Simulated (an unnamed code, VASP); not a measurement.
One calculation of HC18N, two programs

```
C N H
1.0
     7.39800    0.00000    0.00000
    -3.69900    6.40686    0.00000
     0.00000    0.00000   13.00000
C N H
18 1 1
Direct
  0.00380 0.99941 0.07636
  0.22677 0.10999 0.07205
  0.00524 0.33100 0.07141
  0.22496 0.44101 0.07144
  0.00274 0.66192 0.07205
  0.22586 0.77268 0.07602
  0.33913 0.99923 0.07601
  0.55649 0.11013 0.07907
  0.33679 0.32979 0.07177
  0.56019 0.44091 0.07141
  0.33231 0.66178 0.07908
  0.55587 0.76755 0.10258
  0.67428 0.00436 0.10257
  0.89834 0.11082 0.07912
  0.66991 0.33091 0.07143
  0.89296 0.44212 0.07177
  0.67347 0.66109 0.07913
  0.89035 0.77251 0.07637
  0.62200 0.88596 0.20137
  0.49388 0.88596 0.23207
```

Alike in both runs: functional PBE; k mesh 2 × 2 × 1; occupations fermi-dirac, width 0.02 eV; no spin polarisation.

The unnamed code relaxed the structure, and its values are those at the end. VASP's run is a single point on that final structure, the one shown.

```csv
,VASP,unnamed code
version,VASP 6.6.1,unnamed code
potentials or method,"VASP PAW PBE potentials, release 64 (C, N, H)","scalar-relativistic, plane waves, PAW"
plane-wave cutoff (eV),520,420
valence electrons in the cell,78,78
```

VASP gave:

| Item | Value |
| --- | --- |
| rms of the force components (eV/Å) | 0.019 |

Which values does the unnamed code return?

rms of the force components (eV/Å): 0.002.

With one functional, cell and mesh, what is left measures potentials, basis and numerics. The unnamed code's warnings: xc potential rough in thin density.

The k mesh is coarse, so the values compare programs but aren't converged.

Time and hardware:

|  | unnamed code | VASP |
| --- | --- | --- |
| wall time | 77 s | not given |
| run on | 1 thread | 1 core |
| processor | Intel Xeon Platinum 8488C (Sapphire Rapids) | AMD EPYC 9R45 (Zen 5) |
| launch command | `dft run input.yaml --threads 1 --pin off --max-ram 3072MiB --backend cpu --events-out ev --progress --plain --runs-dir out` | `mpirun -np 1 vasp_std > vasp.out` |

Each run was timed once on a shared host, so it is rough. The unnamed code's time covers its whole relaxation, of 12 steps. The unnamed code was a development build. These times show the scale of the cost.
